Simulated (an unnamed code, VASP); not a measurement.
## One calculation of LiP4Ir, two programs

INCAR

```
SYSTEM = LiP4Ir
  PREC = Accurate
  ENCUT = 600
  EDIFF = 1E-7
  ISMEAR = 0
  SIGMA = 0.1
  LREAL = .False.
  LASPH = .True.
  NELM = 80
  ALGO = Fast
  ISIF = 3
  LWAVE = .False.
  LCHARG = .False.
  GGA = PE
  IBRION = 2
  NSW = 100
  EDIFFG = -0.01
```

Contents of KPOINTS:

```
Automatic mesh
0
Gamma
  10 10 10
  0 0 0
```

The input POSCAR:

```
LiP4Ir
1.0
    0.0000000000      3.5464064976      3.5464064976
    3.5464064976      0.0000000000      3.5464064976
    3.5464064976      3.5464064976      0.0000000000
Li P Ir
1 4 1
Direct
    0.7500000000      0.7500000000      0.7500000000
    0.3750000000      0.8750000000      0.3750000000
    0.3750000000      0.3750000000      0.8750000000
    0.3750000000      0.3750000000      0.3750000000
    0.8750000000      0.3750000000      0.3750000000
    0.0000000000      0.0000000000      0.0000000000
```

Input for the unnamed code:

```yaml
crystal:
  lattice:
    - [0.0, 3.5464064976, 3.5464064976]
    - [3.5464064976, 0.0, 3.5464064976]
    - [3.5464064976, 3.5464064976, 0.0]
  atoms:
    - { symbol: Li, position: [0.75, 0.75, 0.75] }
    - { symbol: P, position: [0.375, 0.875, 0.375] }
    - { symbol: P, position: [0.375, 0.375, 0.875] }
    - { symbol: P, position: [0.375, 0.375, 0.375] }
    - { symbol: P, position: [0.875, 0.375, 0.375] }
    - { symbol: Ir, position: [0.0, 0.0, 0.0] }
basis:
  ecutwfc: 420
kpoints:
  mp_grid: { grid: [10, 10, 10] }
hamiltonian:
  xc: pbe
scf:
  occupations: { method: gaussian, width: 0.1 }
output:
  forces: true
  stress: true
  eigenvalues: true
relax:
  adjacent_minimum: "off"
  f_tol: 0.01
  max_steps: 80
  cell: { stress_tol: 0.05 }
```

Alike in both runs: task relaxation of cell and atoms; functional PBE; k mesh 10 × 10 × 10; occupations gaussian, width 0.1 eV; no spin polarisation.

```csv
,VASP,unnamed code
version,VASP 6.6.1,unnamed code
potentials or method,"VASP PAW PBE potentials, release 64 (Li_sv, P, Ir)","scalar-relativistic, plane waves, PAW"
plane-wave cutoff (eV),600,420
valence electrons in the cell,32,40
```

The unnamed code gave:

| Quantity | Value |
| --- | --- |
| gap on the k mesh at the Fermi level, each at its own relaxed structure (eV) | none |
| relaxed volume (Å³/atom) | 14.53 |
| relaxed length of the cell vector where the two differ most in proportion (Å) | 4.978 |

What did VASP give for the same quantities?

gap on the k mesh at the Fermi level, each at its own relaxed structure (eV): none; relaxed volume (Å³/atom): 14.56; relaxed length of the cell vector where the two differ most in proportion (Å): 4.980.

A gap of «none» marks a metal or a gap that the smearing closes. VASP's potentials hold 32 valence electrons a cell and the unnamed code's 40, so a difference there can come from the potentials and not from the codes.

Spin-orbit coupling is off throughout. Noted on VASP's run: the cutoff is under 1.25 times that of the potentials, so the pressure is a little rough.

Time and hardware:

- unnamed code: 58 s of wall time on 1 thread of an Arm Neoverse V2, started by `dft run input.yaml --threads 1 --pin off --max-ram 2560MiB --backend cpu --events-out ev --progress --plain --runs-dir out`.

Each run was timed once on a host shared with other jobs, which can slow it. The unnamed code's time covers its whole relaxation, of 6 steps. The unnamed code was a development build. These times show the scale of the cost.
